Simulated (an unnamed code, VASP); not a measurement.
# NbC: VASP beside the unnamed code

INCAR

```
SYSTEM = NbC
PREC = Accurate
ENCUT = 600
EDIFF = 1E-6
ISMEAR = 0
SIGMA = 0.018000000000000002
LREAL = .FALSE.
LASPH = .TRUE.
NELM = 120
ALGO = Normal
ISIF = 2
LWAVE = .FALSE.
LCHARG = .FALSE.
GGA = PE
NBANDS = 16
GGA_COMPAT = .FALSE.
```

Contents of KPOINTS:

```
Automatic mesh
0
G
  10 10 10
  0 0 0
```

File POSCAR:

```
NbC
1.0
    0.0000000000      2.2345500000      2.2345500000
    2.2345500000      0.0000000000      2.2345500000
    2.2345500000      2.2345500000      0.0000000000
Nb C
1 1
Direct
    0.0000000000      0.0000000000      0.0000000000
    0.5000000000      0.5000000000      0.5000000000
```

The input input.yaml:

```yaml
crystal:
  lattice:
    - [0.0, 2.23455, 2.23455]
    - [2.23455, 0.0, 2.23455]
    - [2.23455, 2.23455, 0.0]
  atoms:
    - { symbol: Nb, position: [0.0, 0.0, 0.0] }
    - { symbol: C, position: [0.5, 0.5, 0.5] }
kpoints:
  mp_grid: { grid: [10, 10, 10] }
scf:
  occupations: { method: gaussian, width: 0.018 }
hamiltonian:
  xc: pbe
  pseudopotentials: { kind: all_electron, lapw: { basis_error: 0.001 } }
output:
  forces: true
  stress: true
  eigenvalues: true
```

Alike in both runs: task single point; functional PBE; k mesh 10 × 10 × 10; occupations gaussian, width 0.018 eV; no spin polarisation.

|  | VASP | unnamed code |
| --- | --- | --- |
| version | VASP 6.6.1 | unnamed code |
| potentials or method | VASP PAW PBE potentials, release 64 (Nb_sv, C), cutoff 600 eV | all-electron LAPW, scalar-relativistic |

```csv
,VASP,unnamed code,unnamed code less VASP
gap on the k mesh at the Fermi level (eV),none,none,-
pressure (GPa),2.5,3.1,+0.63
```

A gap of «none» marks a metal or a gap that the smearing closes. The unnamed code ran all-electron here, and VASP with PAW potentials.

How long it took:

- unnamed code: 7.2 s of wall time on 1 thread of an Arm Neoverse V1, started by `dft run input.yaml --threads 1 --pin off --max-ram 3072MiB --backend cpu --events-out ev --progress --plain --runs-dir out`.

Each run was timed once on a shared host, so it is rough. A time includes anything else that the run computed. The unnamed code was a development build.
